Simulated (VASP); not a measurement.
# Ni (Im-3m) in VASP: notebook

Aim: see how the results for Ni move with the level of theory and the settings. Levels: PBEsol-based global hybrid with 25 % exact exchange, HSE06. Tasks: single point, relaxation of cell and atoms.

All numbers are computed with VASP 6.6.1; they aren't measurements. Logs are shortened: lines on timing, memory, paths and dates and some standing lists are left out, and cuts for length are marked.

## Step 1: The cell of the first run

The structure is cubic, space group Im-3m (No. 229). The conventional cell has a = 2.767 Å, b = 2.767 Å, c = 2.767 Å, α = 90.00°, β = 90.00°, γ = 90.00°. Within 3.2 Å of Ni (site symmetry m-3m) lie 14 Ni at 2.40 to 2.77 Å.

This isn't the form of Ni at room conditions, which is fcc.

## Step 2: Single point, PBEsol-based global hybrid with 25 % exact exchange, collinear spin, ferromagnetic start

POSCAR reads:

```
Ni
1.0
   -1.3837154700      1.3837154700      1.3837154700
    1.3837154700     -1.3837154700      1.3837154700
    1.3837154700      1.3837154700     -1.3837154700
Ni
1
Direct
    0.0000000000      0.0000000000      0.0000000000
```

INCAR.step1 reads:

```
PREC = Accurate
ENCUT = 510
EDIFF = 1E-5
ISMEAR = -1
SIGMA = 0.05
LREAL = F
LASPH = T
NELM = 200
ALGO = Normal
ISIF = 2
LWAVE = T
LCHARG = F
ISPIN = 2
MAGMOM = 1
LORBIT = 11
LMAXMIX = 4
NBANDS = 19
GGA = PE
GGA_COMPAT = F
```

INCAR.step2 reads:

```
PREC = Accurate
ENCUT = 510
EDIFF = 1E-6
ISMEAR = -1
SIGMA = 0.05
LREAL = F
LASPH = T
NELM = 200
ALGO = Normal
ISIF = 2
LWAVE = F
LCHARG = F
ISPIN = 2
MAGMOM = 1
LORBIT = 11
LMAXMIX = 4
GGA = PS
LHFCALC = T
AEXX = 0.25
PRECFOCK = Normal
NBANDS = 19
ISTART = 1
GGA_COMPAT = F
```

KPOINTS reads:

```
regular mesh
0
Gamma
  7 7 7
```

Potentials or basis: VASP PAW PBE potentials, release 64 (Ni_sv_GW).

Started as:

```sh
cat potpaw_PBE.64/Ni_sv_GW/POTCAR > POTCAR
cp INCAR.step1 INCAR
mpirun -np 1 vasp_std > vasp.out
cp INCAR.step2 INCAR
mpirun -np 1 vasp_std > vasp.out
```

OUTCAR:

```text
PREC = Accurate
   ENCUT = 510
   EDIFF = 1E-6
   ISMEAR = -1
   LREAL = F
   LASPH = T
   NELM = 200
   ISIF = 2
   ISPIN = 2
   LORBIT = 11
   GGA = PS
   LHFCALC = T
   AEXX = 0.25
   PRECFOCK = Normal
   ISTART = 1

 ion  position               nearest neighbor table
   1  0.000  0.000  0.000-

  LATTYP: Found a body centered cubic cell.
 ALAT       =     2.7674309400

  Lattice vectors:

 A1 = (  -1.3837154700,   1.3837154700,   1.3837154700)
 A2 = (   1.3837154700,  -1.3837154700,   1.3837154700)
 A3 = (   1.3837154700,   1.3837154700,  -1.3837154700)

Analysis of symmetry for initial positions (statically):
=====================================================================
 Subroutine PRICEL returns:
 Original cell was already a primitive cell.

 Routine SETGRP: Setting up the symmetry group for a
 body centered cubic supercell.

 Subroutine GETGRP returns: Found 48 space group operations
 (whereof 48 operations were pure point group operations)
 out of a pool of 48 trial point group operations.

The static configuration has the point symmetry O_h .

Analysis of symmetry for dynamics (positions and initial velocities):
=====================================================================
 Subroutine PRICEL returns:
 Original cell was already a primitive cell.

 Routine SETGRP: Setting up the symmetry group for a
 body centered cubic supercell.

 Subroutine GETGRP returns: Found 48 space group operations
 (whereof 48 operations were pure point group operations)
 out of a pool of 48 trial point group operations.

The dynamic configuration has the point symmetry O_h .

Analysis of structural, dynamic, and magnetic symmetry:
=====================================================================
 Subroutine PRICEL returns:
 Original cell was already a primitive cell.

 Routine SETGRP: Setting up the symmetry group for a
 body centered cubic supercell.

 Subroutine GETGRP returns: Found 48 space group operations
 (whereof 48 operations were pure point group operations)
 out of a pool of 48 trial point group operations.

The overall configuration has the point symmetry O_h .

 Subroutine INISYM returns: Found 48 space group operations
 (whereof 48 operations are pure point group operations),
 and found     1 'primitive' translations

----------------------------------------------------------------------------------------

[... 108 lines left out ...]
  Thomas-Fermi vector in A             =   2.980140
   LORBIT       =     11    0 simple, 1 ext, 2 COOP (PROOUT), +10 PAW based schemes
   GGA     = PS    functional components
   LHFCALC =     T    Hartree Fock is set to
   PRECFOCK=normal    Normal, Fast or Accurate (Low or Medium for compatibility)
   ENCUT4O =  -1.0   cutoff for four orbital integrals eV
   NKREDX  =     1    reduce k-point grid by
   NKREDY  =     1    reduce k-point grid by
   NKREDZ  =     1    reduce k-point grid by
   AEXX    =    0.2500 exact exchange contribution
   HFSCREEN=    0.0000 screening length (either q_TF or 0.3 A-1)
   HFSCREENC=   0.0000 screening length for correlation (either q_TF or 0.3 A-1)
   ENCUTFOCK=  -1.0 apply spherical cutoff to Coloumb kernel
   IVDW    =     0    specifies the selected vdW correction
   LEPSILON=     F    determine dielectric tensor
   LRPA    =     F    only Hartree local field effects (RPA)
 spin polarized calculation
  energy-cutoff  :      510.00
  volume of cell :       10.60
 maximum number of plane-waves:       285
 NGX is ok and might be reduce to    18

 number of electron      17.9999969 magnetization       0.5311691

 Free energy of the ion-electron system (eV)
  ---------------------------------------------------
  ext. energy  EPLUGINS =         0.00000000
  ---------------------------------------------------
  free energy    TOTEN  =        -5.81066020 eV

  energy without entropy =       -5.80954265  energy(sigma->0) =       -5.81010142

 E-fermi :   7.4217     XC(G=0): -11.0725

 val. band max:        7.0498231964   @ k =  -0.2857   0.2857   0.1429
 cond. band min:       7.5449467933   @ k =   0.4286   0.1429   0.0000
 fundamental gap:      0.4951235968
 Fermi energy:         7.4217274982

 spin component 1

 k-point     1 :       0.0000    0.0000    0.0000
  band No.  band energies     occupation
      1    -102.0212      1.00000
      2     -60.7969      1.00000
      3     -60.7969      1.00000
      4     -60.7969      1.00000
      5      -2.8062      1.00000
      6       3.2179      1.00000
[... 416 lines left out ...]
      5       1.3867      1.00000
      6       1.3902      1.00000
[... 11 lines left out ...]
     18      55.3577      0.00000
     19      58.3194      0.00000
 Fermi energy:         7.4217274982

 spin component 2

 k-point     1 :       0.0000    0.0000    0.0000
  band No.  band energies     occupation
      1    -100.9267      1.00000
      2     -59.6041      1.00000
      3     -59.6041      1.00000
      4     -59.6041      1.00000
      5      -3.1861      1.00000
      6       5.0127      1.00000
[... 417 lines left out ...]
      6       1.7565      1.00000
[... 11 lines left out ...]
     18      55.3414      0.00000
     19      58.2265      0.00000

------------------------ aborting loop because EDIFF is reached ----------------------------------------

  FORCE on cell =-STRESS in cart. coord.  units (eV):
  Direction    XX          YY          ZZ          XY          YZ          ZX
  --------------------------------------------------------------------------------------
  -------------------------------------------------------------------------------------
  Total       -0.7145113     -0.7145113     -0.7145113      0.0000000     -0.0000000      0.0000000
  in kB     -108.0237605   -108.0237605   -108.0237605      0.0000000     -0.0000000      0.0000000
  external PRESSURE =    -108.0237605 kB  Pullay stress =       0.0000000 kB

 VOLUME and BASIS-vectors are now :
 -----------------------------------------------------------------------------
  energy-cutoff  :      510.00
  volume of cell :       10.60
      direct lattice vectors                 reciprocal lattice vectors
    -1.383715470  1.383715470  1.383715470     0.000000000  0.361345964  0.361345964
     1.383715470 -1.383715470  1.383715470     0.361345964  0.000000000  0.361345964
     1.383715470  1.383715470 -1.383715470     0.361345964  0.361345964  0.000000000

 POSITION                                       TOTAL-FORCE (eV/Angst)
 -----------------------------------------------------------------------------------
      0.00000      0.00000      0.00000        -0.000000      0.000000     -0.000000
 -----------------------------------------------------------------------------------
    total drift:                                0.000000      0.000001      0.000001

  FREE ENERGIE OF THE ION-ELECTRON SYSTEM (eV)
  ---------------------------------------------------
  free  energy   TOTEN  =        -5.8106601995 eV

  energy  without entropy=       -5.8095426503  energy(sigma->0) =       -5.81010142

 total charge

# of ion       s       p       d       f       tot
--------------------------------------------------
    1        2.227   6.292   7.923   0.005  16.447

 magnetization (x)

# of ion       s       p       d       f       tot
--------------------------------------------------
    1       -0.014  -0.036   0.680  -0.000   0.630
```

OUTCAR.step1:

```text
PREC = Accurate
   ENCUT = 510
   EDIFF = 1E-5
   ISMEAR = -1
   LREAL = F
   LASPH = T
   NELM = 200
   ISIF = 2
   ISPIN = 2
   LORBIT = 11
   GGA = PE
[... 1109 lines left out ...]
    total drift:                                0.000000     -0.000000      0.000000

  FREE ENERGIE OF THE ION-ELECTRON SYSTEM (eV)
  ---------------------------------------------------
  free  energy   TOTEN  =        -6.3154322047 eV

  energy  without entropy=       -6.3061046469  energy(sigma->0) =       -6.31076843

 total charge

# of ion       s       p       d       f       tot
--------------------------------------------------
    1        2.245   6.326   7.830   0.005  16.406

 magnetization (x)

# of ion       s       p       d       f       tot
--------------------------------------------------
    1       -0.001  -0.011   0.564  -0.000   0.552
```

OSZICAR.step1:

```text
N       E                     dE             d eps       ncg     rms          rms(c)
DAV:   1     0.155269355872E+03    0.15527E+03   -0.85671E+03  2275   0.300E+03
DAV:   2    -0.362099214742E+01   -0.15889E+03   -0.15018E+03  2376   0.744E+02
DAV:   3    -0.865435280020E+01   -0.50334E+01   -0.49944E+01  2403   0.162E+02
DAV:   4    -0.870286559934E+01   -0.48513E-01   -0.48504E-01  2350   0.864E+00
DAV:   5    -0.870328057372E+01   -0.41497E-03   -0.41494E-03  2056   0.678E-01    0.136E+01
DAV:   6    -0.746573636547E+01    0.12375E+01   -0.87062E+00  1760   0.254E+02    0.901E+00
DAV:   7    -0.639545314574E+01    0.10703E+01   -0.34856E+00  1778   0.129E+02    0.259E+00
DAV:   8    -0.631482485911E+01    0.80628E-01   -0.61938E-02  2744   0.152E+01    0.428E-01
DAV:   9    -0.631499241129E+01   -0.16755E-03   -0.47952E-03  2270   0.437E+00    0.127E-01
DAV:  10    -0.631533232338E+01   -0.33991E-03   -0.20357E-04  2364   0.616E-01    0.595E-02
DAV:  11    -0.631542640798E+01   -0.94085E-04   -0.80672E-06  1181   0.114E-01    0.282E-02
DAV:  12    -0.631543220471E+01   -0.57967E-05   -0.47967E-06  1687   0.137E-01
   1 F= -.63154322E+01 E0= -.63107684E+01  d E =-.932756E-02  mag=     0.5217
```

Run time: 62 min. Hardware: 1 thread of Intel Xeon Platinum 8488C (Sapphire Rapids), shared host; peak memory 0.15 GiB.

What came out:

```
Free energy                                           : -5.8107 eV
Pressure                                              : -10.8 GPa
Net moment                                            : 0.53 μB per cell
Site moments                                          : Ni +0.63 μB
Valence electrons inside the program's atomic spheres : Ni 16.45
```

Levels at points of the mesh, in eV from the Fermi level:
Spin up:
```csv
k point,band 5,band 6,band 7,band 8,band 9,band 10,band 11,band 12,band 13,band 14
"(0.00, 0.00, 0.00)",-10.23,-4.20,-4.20,-4.20,-2.60,-2.60,28.40,28.40,28.40,33.74
```
Spin down:
```
           k point  band 7  band 8  band 9  band 10  band 11  band 12
(0.00, 0.00, 0.00)   -2.41   -2.41   -2.00    -2.00    28.10    28.10
```

Caveat: the k points lie up to 0.46 Å⁻¹ apart; the PAW data sets were made with another functional, which shifts forces and pressure a little.

## Step 3: Relaxation of cell and atoms, HSE06, collinear spin, ferromagnetic start

POSCAR is that of step 2.

INCAR.step1 reads:

```
SYSTEM = Ni
ALGO = Normal ; EDIFF = 1E-5
ENCUT = 600 ; GGA = PE
ISMEAR = -1 ; ISPIN = 2
LASPH = .TRUE. ; LCHARG = .FALSE.
LMAXMIX = 4 ; LORBIT = 11
LREAL = .FALSE. ; LWAVE = .TRUE.
MAGMOM = 1 ; NBANDS = 15
NELM = 150 ; PREC = Accurate
SIGMA = 0.05
```

INCAR.step2 reads:

```
SYSTEM = Ni
ALGO = Normal ; EDIFF = 1E-6
EDIFFG = -0.01 ; ENCUT = 600
GGA = PE ; HFSCREEN = 0.2079
IBRION = 2 ; ISIF = 3
ISMEAR = -1 ; ISPIN = 2
ISTART = 1 ; LASPH = .TRUE.
LCHARG = .FALSE. ; LHFCALC = .TRUE.
LMAXMIX = 4 ; LORBIT = 11
LREAL = .FALSE. ; LWAVE = .FALSE.
MAGMOM = 1 ; NELM = 150
NSW = 60 ; PREC = Accurate
PRECFOCK = Normal ; SIGMA = 0.05
```

KPOINTS reads:

```
k-points
0
G
  7 7 7
  0 0 0
```

Potentials or basis: VASP PAW PBE potentials, release 64 (Ni).

Started as:

```sh
cat potpaw_PBE.64/Ni/POTCAR > POTCAR
cp INCAR.step1 INCAR
mpirun -np 1 vasp_std > vasp.out
cp INCAR.step2 INCAR
mpirun -np 1 vasp_std > vasp.out
```

OUTCAR:

```text
SYSTEM = Ni
   EDIFF = 1E-6
   EDIFFG = -0.01
   ENCUT = 600
   GGA = PE
   HFSCREEN = 0.2079
   IBRION = 2
   ISIF = 3
   ISMEAR = -1
   ISPIN = 2
   ISTART = 1
   LASPH = .TRUE.
   LHFCALC = .TRUE.
   LORBIT = 11
   LREAL = .FALSE.
   NELM = 150
   NSW = 60
   PREC = Accurate
   PRECFOCK = Normal

 ion  position               nearest neighbor table
   1  0.000  0.000  0.000-

  LATTYP: Found a body centered cubic cell.
 ALAT       =     2.7674309400

  Lattice vectors:

 A1 = (  -1.3837154700,   1.3837154700,   1.3837154700)
 A2 = (   1.3837154700,  -1.3837154700,   1.3837154700)
 A3 = (   1.3837154700,   1.3837154700,  -1.3837154700)

Analysis of symmetry for initial positions (statically):
=====================================================================
 Subroutine PRICEL returns:
 Original cell was already a primitive cell.
[... 306 lines left out ...]

 spin component 1

 k-point     1 :       0.0000    0.0000    0.0000
  band No.  band energies     occupation
      1      -0.8725      1.00000
      2       4.5688      1.00000
      3       4.5688      1.00000
      4       4.5689      1.00000
      5       6.2921      1.00000
      6       6.2921      1.00000
      7      36.7047      0.00000
      8      36.7047      0.00000
      9      36.7047      0.00000
     10      41.6911      0.00000
[... 235 lines left out ...]
 k-point    20 :      -0.4286    0.4286    0.4286
  band No.  band energies     occupation
      1       3.1443      1.00000
      2       3.1443      1.00000
      3       6.4427      1.00000
      4       6.4428      1.00000
      5       6.5962      1.00000
      6      17.0287      0.00000
      7      20.5202      0.00000
      8      20.5202      0.00000
      9      25.8414      0.00000
     10      27.3196      0.00000
 Fermi energy:         8.6507159818

 spin component 2

 k-point     1 :       0.0000    0.0000    0.0000
  band No.  band energies     occupation
      1      -1.0612      1.00000
      2       7.1241      1.00000
      3       7.1241      1.00000
      4       7.3376      1.00000
      5       7.3377      1.00000
      6       7.3377      1.00000
      7      36.4257      0.00000
      8      36.4257      0.00000
      9      36.4257      0.00000
     10      41.5670      0.00000
[... 273 lines left out ...]
  FREE ENERGIE OF THE ION-ELECTRON SYSTEM (eV)
  ---------------------------------------------------
  free  energy   TOTEN  =        -6.2201678389 eV

  energy  without entropy=       -6.2174555746  energy(sigma->0) =       -6.21881171

 reached required accuracy - stopping structural energy minimisation

 total charge

# of ion       s       p       d       tot
------------------------------------------
    1        0.493   0.466   8.392   9.350

 magnetization (x)

# of ion       s       p       d       tot
------------------------------------------
    1       -0.017  -0.030   0.918   0.870
```

OUTCAR.step1:

```text
SYSTEM = Ni
   EDIFF = 1E-5
   ENCUT = 600
   GGA = PE
   ISMEAR = -1
   ISPIN = 2
   LASPH = .TRUE.
   LORBIT = 11
   LREAL = .FALSE.
   NELM = 150
[... 949 lines left out ...]
    total drift:                               -0.000000     -0.000000      0.000000

  FREE ENERGIE OF THE ION-ELECTRON SYSTEM (eV)
  ---------------------------------------------------
  free  energy   TOTEN  =        -5.3819961800 eV

  energy  without entropy=       -5.3726982348  energy(sigma->0) =       -5.37734721

 total charge

# of ion       s       p       d       tot
------------------------------------------
    1        0.502   0.519   8.338   9.359

 magnetization (x)

# of ion       s       p       d       tot
------------------------------------------
    1       -0.005  -0.018   0.552   0.529
```

Wall time 2.8 h (1 thread of Oxide Virtual Turin-like, shared host); peak memory 0.21 GiB.

Results:

| Property | Result |
| --- | --- |
| Free energy | -6.2202 eV |
| Relaxed volume | 10.95 Å³/atom |
| Relaxed cell | a = 2.423 Å, b = 2.423 Å, c = 2.423 Å, α = 109.47°, β = 109.47°, γ = 109.47° |
| Space group after relaxing (to 0.1 Å) | Im-3m (No. 229) |
| Energy gained by relaxing | 6.8 meV/atom |
| Ionic steps | 4 |
| Pressure after relaxing | 0.0 GPa |
| Net moment | 0.86 μB per cell |
| Site moments | Ni +0.87 μB |
| Valence electrons inside the program's atomic spheres | Ni 9.35 |

Step by step:
```tsv
step	energy change (eV)	largest force (eV/Å)	pressure (GPa)	volume (Å³)
1	0.0000	0.0000	7.14	10.60
2	0.0009	0.0000	-5.98	11.34
3	-0.0068	0.0000	0.15	10.94
4	-0.0068	0.0000	0.00	10.95
```

Final structure:
```yaml
crystal:
  lattice:
    - [-1.39875, 1.39875, 1.39875]
    - [1.39875, -1.39875, 1.39875]
    - [1.39875, 1.39875, -1.39875]
  atoms:
    - { symbol: Ni, position: [0.00000, 0.00000, 0.00000] }
```

Caveat: the k points lie up to 0.45 Å⁻¹ apart in the final cell; the PAW data sets were made with another functional, which shifts forces and pressure a little.
